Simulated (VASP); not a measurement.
Crystal: Ru.

```
Ru
1.0
     2.49044    0.00000    0.00000
     0.00000    2.49044    0.00000
     0.00000    0.00000    2.49044
Ru
1
Direct
  0.00000 0.00000 0.00000
```

This cell differs from its parent crystal: volume scaled by 0.975.

Base run:

```yaml
Program: VASP 6.6.1
Functional: PBE
Potentials_or_basis: VASP PAW PBE potentials, release 64 (Ru_pv)
Cutoff: 400 eV
k_mesh: 13 × 13 × 13
Occupations: fermi-dirac, width 0.08 eV
Spin: no spin polarisation
```

Its results: band gap on the k mesh zero (band 7 reaches 14.45 eV, above the bottom of band 8 at 9.92 eV); pressure 5.2 GPa.

The run is repeated on the same cell with these changes: cutoff from 400 eV to 520 eV; further incar settings from ALGO = Normal; EDIFF = 1e-08; NBANDS = 13 to ALGO = Normal; EDIFF = 1e-06; NBANDS = 13. What comes out?

Band gap on the k mesh zero (band 7 reaches 14.44 eV, above the bottom of band 8 at 9.92 eV); pressure 6.0 GPa.

Run times: of two timed runs behind this, the shorter took 3 s of wall time and the longer 5.5 s, on one MPI rank of Intel Xeon 6975P-C (Granite Rapids). Of these: PBE single point, 5.5 s. Launch command: `mpirun -np 1 vasp_std > vasp.out`. The hosts were shared with other jobs.
